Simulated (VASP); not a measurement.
A run of VASP 6.6.1 is set up as follows.

Contents of INCAR:

```
ALGO = Normal ; EDIFF = 1E-6
EDIFFG = -0.001 ; ENCUT = 600
GGA = PS ; IBRION = 2
ISIF = 3 ; ISMEAR = 0
LASPH = True ; LCHARG = False
LREAL = False ; LWAVE = False
NELM = 100 ; NSW = 80
PREC = Accurate ; SIGMA = 0.01
```

KPOINTS

```
k-points
0
Gamma
  12 12 2
```

File POSCAR:

```
GaO
1.0
    3.0699135487      0.0000000000      0.0000000000
   -1.5349567743      2.6586231206      0.0000000000
    0.0000000000      0.0000000000     12.8821366069
Ga O
4 4
Direct
    0.3333333333      0.6666666667      0.1539264505
    0.6666666667      0.3333333333      0.6539264505
    0.3333333333      0.6666666667      0.3460735495
    0.6666666667      0.3333333333      0.8460735495
    0.3333333333      0.6666666667      0.5980697903
    0.6666666667      0.3333333333      0.0980697903
    0.3333333333      0.6666666667      0.9019302097
    0.6666666667      0.3333333333      0.4019302097
```

Potentials or basis: VASP PAW PBE potentials, release 64 (Ga_d, O).

Launch:

```sh
$ cat potpaw_PBE.64/Ga_d/POTCAR potpaw_PBE.64/O/POTCAR > POTCAR
$ mpirun -np 1 vasp_std > vasp.out
```

Problem. Estimate the band gap on the k mesh.

Solution. 1.02 eV (least direct gap 1.03 eV).

Problem. Estimate the relaxed volume.

Solution. 13.00 Å³/atom.

Final structure:
```
Ga O
1.0
     3.07466    0.00000    0.00000
    -1.53733    2.66273    0.00000
     0.00000    0.00000   12.70698
Ga O
4 4
Direct
  0.33333 0.66667 0.15268
  0.66667 0.33333 0.65268
  0.33333 0.66667 0.34732
  0.66667 0.33333 0.84732
  0.33333 0.66667 0.59637
  0.66667 0.33333 0.09637
  0.33333 0.66667 0.90363
  0.66667 0.33333 0.40363
```

Caveat: the PAW data sets were made with another functional, which shifts forces and pressure a little. A k mesh can miss the band edges.

Cost: the PBEsol cell relaxation behind this (8 atoms in its input) needed 28 min of wall time on one MPI rank of AMD EPYC 9R45 (Zen 5). The host was shared with other jobs.
